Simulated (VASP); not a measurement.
Input of a VASP 6.6.1 run:

INCAR

```
ALGO = Normal ; EDIFF = 1E-6
ENCUT = 400 ; GGA = PE
GGA_COMPAT = F ; ISIF = 2
ISMEAR = -1 ; LASPH = T
LCHARG = T ; LELF = T
LREAL = F ; LVHAR = T
LWAVE = F ; NBANDS = 39
NELM = 120 ; PREC = Accurate
SIGMA = 0.1
```

The input KPOINTS:

```
k-points
0
Gamma
  3 3 2
```

Contents of POSCAR:

```
SrAlGaH2
1.0
   -4.4414560000     -0.0002550000     -0.0045120000
    0.0002690000      4.6953280000     -0.0008060000
   -0.0082530000      0.0013960000     -8.1155030000
H Al Sr Ga
4 2 2 2
Direct
    0.2277927646      0.3724280748      0.6347560985
    0.2875910388      0.4334340945      0.8123893296
    0.1945355077      0.1775492387      0.2870305329
    0.4198314086      0.2074359849      0.1003358051
    0.2400943846      0.0339829620      0.6010537244
    0.3134731117      0.9556239888      0.9117933142
    0.7735471493      0.4679666745      0.7487283997
    0.7364689444      0.9945499495      0.2790648275
    0.2554392991      0.5434875824      0.4166715738
    0.2490270198      0.4870305977      0.1068048208
```

Potentials or basis: VASP PAW PBE potentials, release 64 (H, Al, Sr_sv, Ga_d).

Command:

```bash
$ cat potpaw_PBE.64/H/POTCAR potpaw_PBE.64/Al/POTCAR potpaw_PBE.64/Sr_sv/POTCAR potpaw_PBE.64/Ga_d/POTCAR > POTCAR
$ mpirun -np 1 vasp_std > vasp.out
```

(1) Estimate the pressure.

(2) Predict the largest force.

(3) Estimate the band gap on the k mesh.

Answers

(1) 3.6 GPa.

(2) 2.424 eV/Å.

(3) zero (bands 28 and 29 overlap by 0.79 eV).

Caveat: the k points lie up to 0.47 Å⁻¹ apart, too coarse for converged energies and pressures of a metal.

The PBE single point behind this (10 atoms in its input) needed 68 s on one MPI rank of Intel Xeon 8481C. The host was shared with other jobs.
